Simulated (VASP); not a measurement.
Input of a VASP 6.6.1 run:

The input INCAR:

```
SYSTEM = ZnS
ALGO = Normal
EDIFF = 1E-8
ENCUT = 400
GGA = PE
GGA_COMPAT = .FALSE.
ISIF = 2
ISMEAR = -1
LASPH = .TRUE.
LCHARG = .FALSE.
LEFG = .TRUE.
LREAL = .FALSE.
LWAVE = .FALSE.
NBANDS = 26
NELM = 120
PREC = Accurate
SIGMA = 0.03
```

File KPOINTS:

```
k-points
0
G
  8 8 5
  0 0 0
```

The input POSCAR:

```
ZnS
1.0
    3.8109987816      0.0000000000      0.0000000000
   -1.9054993908      3.3004217586      0.0000000000
    0.0000000000      0.0000000000      6.1716600000
Zn S
2 2
Direct
    0.3333333333      0.6666666667      0.0000000000
    0.6666666667      0.3333333333      0.5000000000
    0.3333333333      0.6666666667      0.3850000000
    0.6666666667      0.3333333333      0.8850000000
```

Potentials or basis: VASP PAW PBE potentials, release 64 (Zn, S).

Launch:

```console
$ cat potpaw_PBE.64/Zn/POTCAR potpaw_PBE.64/S/POTCAR > POTCAR
$ mpirun -np 1 vasp_std > vasp.out
```

Task: What does it give for the largest force?

Result: 0.277 eV/Å.

Task: Estimate the band gap on the k mesh.

Result: 2.28 eV.

Stress tensor (GPa, compression positive):
```
3.28 0.00 0.00
0.00 3.28 0.00
0.00 0.00 2.45
```

Caveat: the cell differs from its parent crystal (zz strain of -1 %); the cell stands under pressure; without QUAD_EFG the Cq values of the log hold for a quadrupole moment of 1 mb, not for the nuclei.

The VASP run behind this (4 atoms in its input) needed 42 s (wall time) on one MPI rank of Intel Xeon Platinum 8375C (Ice Lake). The host was shared, so the time is rough.
